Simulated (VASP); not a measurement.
Input of a VASP 6.6.1 run:

Contents of INCAR:

```
  PREC = Accurate
  ENCUT = 600
  EDIFF = 1E-6
  ISMEAR = 0
  SIGMA = 0.1
  LREAL = False
  LASPH = True
  NELM = 100
  ALGO = Normal
  ISIF = 3
  LWAVE = False
  LCHARG = False
  GGA = PE
  IBRION = 2
  NSW = 100
  EDIFFG = -0.01
```

Contents of KPOINTS:

```
regular mesh
0
Gamma
  12 12 4
```

File POSCAR:

```
B3SbPb
1.0
    3.1230435643      0.0000000000      0.0000000000
    0.0000000000      3.1230435643      0.0000000000
    0.0000000000      0.0000000000      9.3046342635
B Sb Pb
3 1 1
Direct
    0.5000000000      0.5000000000      0.3294863389
    0.0000000000      0.5000000000      0.2498109928
    0.5000000000      0.0000000000      0.2498109928
    0.0000000000      0.0000000000      0.0404169197
    0.5000000000      0.5000000000      0.5904747557
```

Potentials or basis: VASP PAW PBE potentials, release 64 (B, Sb, Pb_d).

Launch:

```sh
$ cat potpaw_PBE.64/B/POTCAR potpaw_PBE.64/Sb/POTCAR potpaw_PBE.64/Pb_d/POTCAR > POTCAR
$ mpirun -np 1 vasp_std > vasp.out
```

Estimate the space group after relaxing (to 0.1 Å).

P4mm (No. 99).

Predict the band gap on the k mesh.

zero (bands 14 and 15 overlap by 4.87 eV).

Final structure:
```
CELL_PARAMETERS angstrom
3.08090 0.00000 0.00000
0.00000 3.08090 0.00000
0.00000 0.00000 8.91346
ATOMIC_POSITIONS crystal
B 0.50000 0.50000 0.33408
B 0.00000 0.50000 0.24899
B 0.50000 0.00000 0.24899
Sb 0.00000 0.00000 0.01738
Pb 0.50000 0.50000 0.61056
```

Caveat: spin-orbit coupling is left out, which moves the levels of the heavy elements.

Timing: the PBE cell relaxation behind this (5 atoms in its input) took 49 min of wall time on one MPI rank of Intel Xeon Platinum 8259CL (Skylake/Cascade Lake). The host was shared, so the time is rough.
